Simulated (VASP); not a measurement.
Here is a VASP 6.6.1 calculation.

Contents of INCAR:

```
SYSTEM = PbO
  ALGO = Normal
  EDIFF = 1E-8
  ENCUT = 520
  GGA = PE
  ISIF = 2
  ISMEAR = -1
  LASPH = .TRUE.
  LCHARG = .FALSE.
  LEFG = .TRUE.
  LREAL = .FALSE.
  LWAVE = .FALSE.
  NBANDS = 17
  NELM = 60
  PREC = Accurate
  SIGMA = 0.05
```

Contents of KPOINTS:

```
k-points
0
G
  12 12 12
  0 0 0
```

Contents of POSCAR:

```
PbO
1.0
    0.0000000000      2.6057063822      2.6057063822
    2.6057063822      0.0000000000      2.6057063822
    2.6057063822      2.6057063822      0.0000000000
Pb O
1 1
Direct
    0.0000000000      0.0000000000      0.0000000000
    0.5000000000      0.5000000000      0.5000000000
```

Potentials or basis: VASP PAW PBE potentials, release 64 (Pb_d, O).

Command:

```bash
$ cat potpaw_PBE.64/Pb_d/POTCAR potpaw_PBE.64/O/POTCAR > POTCAR
$ mpirun -np 1 vasp_std > vasp.out
```

(1) Predict the pressure.

(2) Estimate the band gap on the k mesh.

## Answers

(1) 2.8 GPa.

(2) 0.46 eV, indirect (least direct gap 0.56 eV).

Caveat: without QUAD_EFG the Cq values of the log hold for a quadrupole moment of 1 mb, not for the nuclei; spin-orbit coupling is left out, which moves the levels of the heavy elements.

The VASP run behind this (2 atoms in its input) took 21 s of wall time on one MPI rank of Intel Xeon 6975P-C (Granite Rapids). The host was shared with other jobs, which can slow a run.
